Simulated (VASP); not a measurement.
**AcP: relaxation of shape and atoms at fixed volume with PBE**

Crystal: AcP.

```
CELL_PARAMETERS angstrom
4.33445 0.00000 0.00000
-2.16722 3.75374 0.00000
0.00000 0.00000 3.95921
ATOMIC_POSITIONS crystal
Ac 0.00000 0.00000 0.00000
P 0.66667 0.33333 0.50000
```

- Program: VASP 6.6.1
- Task: relaxation of shape and atoms at fixed volume
- Functional: PBE
- Potentials or basis: VASP PAW PBE potentials, release 64 (Ac, P)
- Cutoff: 500 eV
- k mesh: 6 × 6 × 4
- Occupations: gaussian, width 0.05 eV
- Spin: no spin polarisation
- Dipole correction: no
- Further INCAR settings: ALGO = Normal; EDIFF = 1e-07; IBRION = 2; EDIFFG = -0.01; NSW = 60; ISIF = 4

| Quantity | Value |
| --- | --- |
| Energy gained by relaxing | 0.0 meV/atom |
| Ionic steps | 2 |
| Pressure after relaxing | -2.1 GPa |
| Band gap on the k mesh | 0.25 eV (least direct gap 0.30 eV) |

Final structure:
```cif
data_structure
_symmetry_space_group_name_H-M 'P 1'
_symmetry_Int_Tables_number 1
_cell_length_a 4.3308
_cell_length_b 4.3308
_cell_length_c 3.9658
_cell_angle_alpha 90.000
_cell_angle_beta 90.000
_cell_angle_gamma 120.000
_cell_volume 64.42
loop_
_atom_site_label
_atom_site_type_symbol
_atom_site_fract_x
_atom_site_fract_y
_atom_site_fract_z
_atom_site_occupancy
Ac1 Ac 0.00000 0.00000 0.00000 1
P1 P 0.66667 0.33333 0.50000 1
```

Levels at points of the mesh, in eV from the valence-band top:
```csv
k point,band 4,band 5,band 6,band 7,band 8,band 9,band 10,band 11,band 12
"(0.00, 0.00, 0.00)",-14.36,-9.33,-0.99,-0.99,0.00,0.30,1.61,3.89,3.89
"(0.50, 0.00, 0.00)",-14.27,-8.25,-2.85,-0.75,-0.29,0.25,3.86,4.18,4.39
"(0.00, 0.00, 0.50)",-14.45,-7.81,-3.55,-0.73,-0.73,2.08,2.08,3.09,3.09
"(0.50, 0.00, 0.50)",-14.57,-8.51,-2.25,-1.56,-1.53,1.96,3.77,4.72,5.29
```

Wall time 60 s on 1 thread of Intel Xeon 8259CL, on a shared host, peak memory 0.19 GiB.

Caveat: spin-orbit coupling is left out, which moves the levels of the heavy elements. A k mesh can miss the band edges.
